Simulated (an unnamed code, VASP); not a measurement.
HfSi2 in VASP and in the unnamed code

```xyz
6
Lattice="1.8234 -7.2959 0.0000 1.8234 7.2959 0.0000 0.0000 0.0000 3.6486" Properties=species:S:1:pos:R:3 pbc="T T T"
Hf    1.8234   -5.7530    0.9122
Hf    1.8234    5.7530    2.7365
Si    1.8234    3.6449    0.9122
Si    1.8234   -3.6449    2.7365
Si    1.8234    0.7709    2.7365
Si    1.8234   -0.7709    0.9122
```

Alike in both runs: task relaxation of cell and atoms; functional r2SCAN; k mesh 10 × 10 × 10; occupations gaussian, width 0.1 eV; no spin polarisation.

|  | VASP | unnamed code |
| --- | --- | --- |
| version | VASP 6.6.1 | unnamed code |
| potentials or method | VASP PAW PBE potentials, release 64 (Hf_pv, Si) | scalar-relativistic, plane waves, PAW |
| plane-wave cutoff (eV) | 550 | 500 |
| valence electrons in the cell | 36 | 68 |

The unnamed code gave:

```
gap on the k mesh at the Fermi level, each at its own relaxed structure (eV)  : none
relaxed volume (Å³/atom)                                                      : 16.19
relaxed length of the cell vector where the two differ most in proportion (Å) : 3.642
```

Estimate VASP's values.

gap on the k mesh at the Fermi level, each at its own relaxed structure (eV): none; relaxed volume (Å³/atom): 16.18; relaxed length of the cell vector where the two differ most in proportion (Å): 3.639.

VASP's potentials were made for PBE, not for r2SCAN. A gap of «none» marks a metal or a gap that the smearing closes. VASP's potentials hold 36 valence electrons a cell and the unnamed code's 68, so a difference there can come from the potentials and not from the codes.

Neither program's run includes spin-orbit coupling.

Time and hardware:

- unnamed code: 244 s of wall time on 8 threads of an AMD EPYC (Zen 3), started by `dft run input.yaml --threads 8 --pin off --max-ram 20480MiB --backend cpu --events-out ev --progress --plain --runs-dir out`.

Each run was timed once on a host shared with other jobs, which can slow it. The unnamed code's time covers its whole relaxation, of 6 steps. The unnamed code was a development build.
